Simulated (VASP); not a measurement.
# Ru3N in VASP: single point with r2SCAN

Aim: the single point of Ru3N with r2SCAN.

Program: VASP 6.6.1. These are calculated values, not measurements. Logs are shortened: lines on timing, memory, paths and dates and some standing lists are left out, and cuts for length are marked.

### 1 The cell of the first run

The typed cell holds 8 atoms: a = 4.938 Å, b = 4.938 Å, c = 4.614 Å, α = 90.00°, β = 90.00°, γ = 120.00°.

### 2 Single point, r2SCAN

POSCAR reads:

```
Ru3N
1.0
    4.9377694400      0.0000000000      0.0000000000
   -2.4688847200      4.2762371200      0.0000000000
    0.0000000000      0.0000000000      4.6140852300
Ru N
6 2
Direct
    0.0000000000      0.3333000000      0.2500000000
    0.6667000000      0.6667000000      0.2500000000
    0.3333000000      0.0000000000      0.2500000000
    0.6667000000      0.0000000000      0.7500000000
    0.3333000000      0.3333000000      0.7500000000
    0.0000000000      0.6667000000      0.7500000000
    0.0000000000      0.0000000000      0.0000000000
    0.3333000000      0.6667000000      0.5000000000
```

INCAR.step1 reads:

```
PREC = Accurate
ENCUT = 520
ISMEAR = -1
SIGMA = 0.0348
LREAL = F
LASPH = T
NELM = 100
NBANDS = 57
GGA = PE
ALGO = Normal
EDIFF = 1E-4
LWAVE = T
LCHARG = F
KPAR = 2
```

INCAR.step2 reads:

```
PREC = Accurate
ENCUT = 520
EDIFF = 1E-7
ISMEAR = -1
SIGMA = 0.0348
LREAL = F
LASPH = T
NELM = 100
ALGO = Normal
ISIF = 2
LWAVE = F
LCHARG = F
METAGGA = R2SCAN
LMIXTAU = T
NBANDS = 57
ISTART = 1
KPAR = 2
```

KPOINTS reads:

```
regular mesh
0
Gamma
  8 8 7
```

Potentials or basis: VASP PAW PBE potentials, release 64 (Ru_pv, N).

Command:

```bash
$ cat potpaw_PBE.64/Ru_pv/POTCAR potpaw_PBE.64/N/POTCAR > POTCAR
$ cp INCAR.step1 INCAR
$ mpirun -np 2 vasp_std > vasp.out
$ cp INCAR.step2 INCAR
$ mpirun -np 2 vasp_std > vasp.out
```

OUTCAR:

```text
PREC = Accurate
   ENCUT = 520
   EDIFF = 1E-7
   ISMEAR = -1
   LREAL = F
   LASPH = T
   NELM = 100
   ISIF = 2
   METAGGA = R2SCAN
   ISTART = 1

 ion  position               nearest neighbor table
   1  0.000  0.333  0.250-   7 2.01   8 2.01   5 2.83   5 2.83   4 2.83   4 2.83   6 2.83   6 2.83
                             3 2.85   2 2.85   3 2.85   2 2.85   2 2.85   3 2.85
   2  0.667  0.667  0.250-   7 2.01   8 2.01   6 2.83   6 2.83   4 2.83   4 2.83   5 2.83   5 2.83
                             3 2.85   1 2.85   3 2.85   1 2.85   1 2.85   3 2.85
   3  0.333  0.000  0.250-   7 2.01   8 2.01   5 2.83   6 2.83   5 2.83   6 2.83   4 2.83   4 2.83
                             1 2.85   2 2.85   2 2.85   1 2.85   1 2.85   2 2.85
   4  0.667  0.000  0.750-   7 2.01   8 2.01   1 2.83   2 2.83   1 2.83   2 2.83   3 2.83   3 2.83
                             6 2.85   5 2.85   5 2.85   6 2.85   5 2.85   6 2.85
   5  0.333  0.333  0.750-   7 2.01   8 2.01   1 2.83   1 2.83   3 2.83   3 2.83   2 2.83   2 2.83
                             4 2.85   6 2.85   4 2.85   6 2.85   6 2.85   4 2.85
   6  0.000  0.667  0.750-   8 2.01   7 2.01   2 2.83   2 2.83   3 2.83   3 2.83   1 2.83   1 2.83
                             4 2.85   5 2.85   4 2.85   5 2.85   5 2.85   4 2.85
   7  0.000  0.000  0.000-   3 2.01   4 2.01   1 2.01   2 2.01   5 2.01   6 2.01
   8  0.333  0.667  0.500-   6 2.01   3 2.01   4 2.01   1 2.01   2 2.01   5 2.01

  LATTYP: Found a hexagonal cell.
 ALAT       =     4.9377694400
 C/A-ratio  =     0.9344472815

  Lattice vectors:

 A1 = (   4.9377694400,   0.0000000000,   0.0000000000)
 A2 = (  -2.4688847200,   4.2762371200,   0.0000000000)
 A3 = (   0.0000000000,   0.0000000000,   4.6140852300)

Analysis of symmetry for initial positions (statically):
=====================================================================
 Subroutine PRICEL returns:
 Original cell was already a primitive cell.

 Routine SETGRP: Setting up the symmetry group for a
 hexagonal supercell.

 Subroutine GETGRP returns: Found  2 space group operations
 (whereof  2 operations were pure point group operations)
 out of a pool of 24 trial point group operations.

The static configuration has the point symmetry C_2 .

Analysis of symmetry for dynamics (positions and initial velocities):
=====================================================================
 Subroutine PRICEL returns:
 Original cell was already a primitive cell.

 Routine SETGRP: Setting up the symmetry group for a
 hexagonal supercell.

 Subroutine GETGRP returns: Found  2 space group operations
 (whereof  2 operations were pure point group operations)
 out of a pool of 24 trial point group operations.
[... 121 lines left out ...]
   POTIM  = 0.5000    time-step for ionic-motion
   TEBEG  =    0.0;   TEEND  =   0.0 temperature during run
   PSTRESS=    0.0 pullay stress
   NELECT =      94.0000    total number of electrons
   NUPDOWN=      -1.0000    fix difference up-down
   EMIN   =  10.00;   EMAX   =-10.00  energy-range for DOS
   EFERMI =   0.00;   METHOD = LEGACY
   ISMEAR =    -1;   SIGMA  =   0.03  broadening in eV -4-tet -1-fermi 0-gaus
   EFERMI_NEDOS =   21; number of points for ismear=-14 and -15
   IALGO  =     38    algorithm
   IMIX   =      4    mixing-type and parameters
     AMIX     =   0.40;   BMIX     =  1.00
     AMIX_MAG =   1.60;   BMIX_MAG =  1.00
  volume/ion in A,a.u.               =      12.18        82.18
  Fermi-wavevector in a.u.,A,eV,Ry     =   1.617675  3.056963 35.604728  2.616874
  Thomas-Fermi vector in A             =   2.712062
   LORBIT       =      0    0 simple, 1 ext, 2 COOP (PROOUT), +10 PAW based schemes
   METAGGA = R2SCAN    functional components
   LHFCALC =     F    Hartree Fock is set to
   AEXX    =    0.0000 exact exchange contribution
   IVDW    =     0    specifies the selected vdW correction
   LEPSILON=     F    determine dielectric tensor
   LRPA    =     F    only Hartree local field effects (RPA)
 non-spin polarized calculation
  energy-cutoff  :      520.00
  volume of cell :       97.43
 maximum number of plane-waves:      2651
 NGX is ok and might be reduce to    40

 number of electron      94.0000020 magnetization

 Free energy of the ion-electron system (eV)
  ---------------------------------------------------
  ext. energy  EPLUGINS =         0.00000000
  ---------------------------------------------------
  free energy    TOTEN  =      -167.77703390 eV

  energy without entropy =     -167.73603012  energy(sigma->0) =     -167.75653201

 E-fermi :  11.8492     XC(G=0): -14.8291

 val. band max:       11.8491624330   @ k =  -0.1250  -0.1250   0.4286
 cond. band min:      11.8493154143   @ k =  -0.2500   0.1250   0.4286
 fundamental gap:      0.0001529813
 Fermi energy:        11.8491980107

 k-point     1 :       0.0000    0.0000    0.0000
  band No.  band energies     occupation
      1     -33.3492      2.00000
      2     -32.9476      2.00000
      3     -32.9474      2.00000
      4     -32.9439      2.00000
      5     -32.9438      2.00000
      6     -32.8950      2.00000
[... 1429 lines left out ...]
     56      14.8011      0.00000
     57      15.2129      0.00000

 [... further k-points ...]

------------------------ aborting loop because EDIFF is reached ----------------------------------------

  FORCE on cell =-STRESS in cart. coord.  units (eV):
  Direction    XX          YY          ZZ          XY          YZ          ZX
  --------------------------------------------------------------------------------------
  -------------------------------------------------------------------------------------
  Total       -2.3118824     -2.3121140      2.7839155     -0.0001975     -0.0001126     -0.0000650
  in kB      -38.0187745    -38.0225841     45.7813326     -0.0032477     -0.0018525     -0.0010695
  external PRESSURE =     -10.0866753 kB  Pullay stress =       0.0000000 kB

 VOLUME and BASIS-vectors are now :
 -----------------------------------------------------------------------------
  energy-cutoff  :      520.00
  volume of cell :       97.43
      direct lattice vectors                 reciprocal lattice vectors
     4.937769440  0.000000000  0.000000000     0.202520594  0.116925228  0.000000000
    -2.468884720  4.276237120  0.000000000     0.000000000  0.233850456  0.000000000
     0.000000000  0.000000000  4.614085230     0.000000000  0.000000000  0.216727683

 POSITION                                       TOTAL-FORCE (eV/Angst)
 -----------------------------------------------------------------------------------
     -0.82288      1.42527      1.15352        -1.053345      0.001264      0.001281
      1.64601      2.85097      1.15352         0.524189     -0.913129      0.001952
      1.64576      0.00000      1.15352         0.527751      0.912549      0.000942
      3.29201      0.00000      3.46056        -0.527767      0.911593     -0.001281
      0.82288      1.42527      3.46056         1.052887      0.002603     -0.001952
     -1.64601      2.85097      3.46056        -0.526414     -0.913320     -0.000942
      0.00000      0.00000      0.00000         0.000005     -0.000003     -0.000000
     -0.00025      2.85097      2.30704         0.002696     -0.001557     -0.000000
 -----------------------------------------------------------------------------------
    total drift:                                0.000012     -0.000007     -0.000000

  FREE ENERGIE OF THE ION-ELECTRON SYSTEM (eV)
  ---------------------------------------------------
  free  energy   TOTEN  =      -167.7770338963 eV

  energy  without entropy=     -167.7360301171  energy(sigma->0) =     -167.75653201
```

It took 16 min on 2 MPI ranks of AMD EPYC 9R45 (Zen 5), shared host; peak memory 0.58 GiB.

What came out:

| Quantity | Value |
| --- | --- |
| Free energy | -167.7770 eV |
| Pressure | -1.0 GPa |
| Largest force | 1.054 eV/Å |
| Band gap on the k mesh | zero (bands 47 and 48 overlap by 0.31 eV) |

Forces on the atoms (eV/Å):
```
Ru  -1.053  0.001  0.001
Ru   0.524 -0.913  0.002
Ru   0.528  0.913  0.001
Ru  -0.528  0.912 -0.001
Ru   1.053  0.003 -0.002
Ru  -0.526 -0.913 -0.001
N    0.000  0.000  0.000
N    0.003 -0.002  0.000
```

Stress tensor (GPa, compression positive):
```
-3.80  0.00  0.00
 0.00 -3.80  0.00
 0.00  0.00  4.58
```

Levels at points of the mesh, in eV from the Fermi level:
```csv
k point,band 44,band 45,band 46,band 47,band 48,band 49,band 50,band 51
"(0.00, 0.00, 0.00)",-1.75,-0.57,0.00,0.00,0.23,0.23,0.27,1.55
"(0.50, 0.00, 0.00)",-0.52,-0.37,-0.19,-0.02,0.13,0.65,0.87,1.19
"(0.50, 0.50, 0.00)",-0.52,-0.37,-0.19,-0.02,0.13,0.65,0.87,1.19
```

Caveat: the stress differs along the axes, from -4 to 5 GPa; the PAW data sets were made with another functional, which shifts forces and pressure a little.
